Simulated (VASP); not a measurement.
Here is a VASP 6.6.1 calculation.

INCAR

```
PREC     = Accurate       # precision mode
ENCUT    = 600            # plane-wave cutoff, eV
EDIFF    = 1E-7           # SCF threshold, eV
ISMEAR   = 0              # smearing method
SIGMA    = 0.15           # smearing width, eV
LREAL    = False          # projectors in reciprocal space
LASPH    = True           # aspherical terms in the spheres
NELM     = 120            # most SCF steps
ALGO     = Normal         # electronic algorithm
ISIF     = 3              # what is computed and relaxed
LWAVE    = False          # write WAVECAR
LCHARG   = False          # write CHGCAR
GGA      = PE             # functional
IBRION   = 2              # ionic algorithm
NSW      = 36             # ionic steps
EDIFFG   = -0.08          # ionic threshold
GGA_COMPAT= False        
NELMIN   = 4
```

Contents of KPOINTS:

```
regular mesh
0
Gamma
  3 3 2
```

POSCAR

```
Be3TeSe2
1.0
    4.5215633600      0.0000000000      0.0000000000
   -2.2607816800      3.9157887300      0.0000000000
    0.0000000000      0.0000000000      5.6621381200
Be Te Se
3 1 2
Direct
    0.3333333300      0.6666666700      0.7237790200
    0.6666666700      0.3333333300      0.2762209800
    0.0000000000      0.0000000000      0.0000000000
    0.0000000000      0.0000000000      0.5000000000
    0.3333333300      0.6666666700      0.2191410100
    0.6666666700      0.3333333300      0.7808589900
```

Potentials or basis: VASP PAW PBE potentials, release 64 (Be, Te, Se).

Run with:

```console
$ cat potpaw_PBE.64/Be/POTCAR potpaw_PBE.64/Te/POTCAR potpaw_PBE.64/Se/POTCAR > POTCAR
$ mpirun -np 1 vasp_std > vasp.out
```

Problem. Predict the relaxed volume.

Solution. 16.66 Å³/atom.

Problem. Estimate the band gap on the k mesh.

Solution. Zero (bands 12 and 13 overlap by 0.39 eV).

Problem. What does it give for the relaxed cell?

Solution. a = 3.611 Å, b = 3.611 Å, c = 8.854 Å, α = 90.00°, β = 90.00°, γ = 120.00°.

Problem. Estimate the space group after relaxing (to 0.1 Å).

Solution. P-3m1 (No. 164).

Forces on the atoms (eV/Å):
```
Be   0.000  0.000  0.003
Be   0.000  0.000 -0.003
Be   0.000  0.000  0.000
Te   0.000  0.000  0.000
Se   0.000  0.000 -0.021
Se   0.000  0.000  0.021
```

Caveat: the k points lie up to 0.67 Å⁻¹ apart in the final cell; semilocal functionals underestimate gaps, and a narrow one can read as zero; a cell axis changed by over 15 % at a fixed basis, so the end point is rough; spin-orbit coupling is left out, which moves the levels of the heavy elements.

The PBE cell relaxation behind this (6 atoms in its input) took 6.3 min on one MPI rank of Intel Xeon (Emerald Rapids). The host was shared, so the time is rough.
